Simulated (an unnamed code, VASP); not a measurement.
LiBPt in VASP and in the unnamed code

```
CELL_PARAMETERS angstrom
3.51253 0.00000 0.00000
-1.75626 3.04194 0.00000
0.00000 0.00000 3.92697
ATOMIC_POSITIONS crystal
Li 0.00000 0.00000 0.00000
B 0.33333 0.66667 0.50000
Pt 0.66667 0.33333 0.50000
```

Change from the starting cell: species swapped into the CeZnSi type (P-6m2, No. 187).

Alike in both runs: functional PBE; k mesh 18 × 18 × 12; occupations gaussian, width 0.1 eV; no spin polarisation.

The unnamed code relaxed the structure, and its values are those at the end. VASP's run is a single point on that final structure, the one shown.

|  | VASP | unnamed code |
| --- | --- | --- |
| version | VASP 6.6.1 | unnamed code |
| potentials or method | VASP PAW PBE potentials, release 64 (Li_sv, B, Pt_sv_GW) | scalar-relativistic, plane waves, PAW |
| plane-wave cutoff (eV) | 880 | 420 |
| valence electrons in the cell | 24 | 24 |

|  | VASP | unnamed code | unnamed code less VASP |
| --- | --- | --- | --- |
| gap on the k mesh at the Fermi level (eV) | none | none | - |
| pressure (GPa) | 0.0 | 0.0 | +0.02 |

A gap of «none» marks a metal or a gap that the smearing closes. The functional is the same, so the differences come from potentials, cutoffs and numerics.

Spin-orbit coupling is off throughout.

Run times:

|  | VASP | unnamed code |
| --- | --- | --- |
| wall time | not given | 86 s |
| run on | 1 core | 1 thread |
| processor | Intel Xeon Platinum 8375C (Ice Lake) | Intel Xeon 6975P-C (Granite Rapids) |
| launch command | `mpirun -np 1 vasp_std > vasp.out` | `dft run input.yaml --threads 1 --pin off --max-ram 2560MiB --backend cpu --events-out ev --progress --plain --runs-dir out` |

Each run was timed once on a shared host, so it is rough. The unnamed code's time covers its whole relaxation, of 5 steps. The unnamed code was a development build.
